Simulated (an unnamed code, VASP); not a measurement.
# One calculation of SiGe2, two programs

```
Si Ge
1.0
     0.00000    2.81295    4.24381
     2.69541    0.00000    4.24381
     2.69541    2.81295    0.00000
Si Ge
1 2
Cartesian
  2.6954 2.8130 4.2438
  2.6954 1.4065 2.1219
  0.0000 1.4065 2.1219
```

Alike in both runs: functional PBE; k mesh 14 × 14 × 14; occupations gaussian, width 0.1 eV; no spin polarisation.

The unnamed code relaxed the structure, and its values are those at the end. VASP's run is a single point on that final structure, the one shown.

```csv
,VASP,unnamed code
version,VASP 6.6.1,unnamed code
potentials or method,"VASP PAW PBE potentials, release 64 (Si, Ge_d)","scalar-relativistic, plane waves, PAW"
plane-wave cutoff (eV),500,420
valence electrons in the cell,32,32
```

The unnamed code gave:

| Property | Result |
| --- | --- |
| gap on the k mesh at the Fermi level (eV) | none |
| pressure (GPa) | 0.0 |

Q: What did VASP give for the same quantities?

A: gap on the k mesh at the Fermi level (eV): none; pressure (GPa): -0.1.

A gap of «none» marks a metal or a gap that the smearing closes.

Time and hardware:

|  | unnamed code | VASP |
| --- | --- | --- |
| wall time | 134 s | not given |
| run on | 1 thread | 1 core |
| processor | Arm Neoverse V1 | virtual AMD Turin |
| launch command | `dft run input.yaml --threads 1 --pin off --max-ram 2560MiB --backend cpu --events-out ev --progress --plain --runs-dir out` | `mpirun -np 1 vasp_std > vasp.out` |

Each time is that of a single run on a shared host, so it is rough. The unnamed code's time covers its whole relaxation, of 5 steps. The unnamed code was a development build.
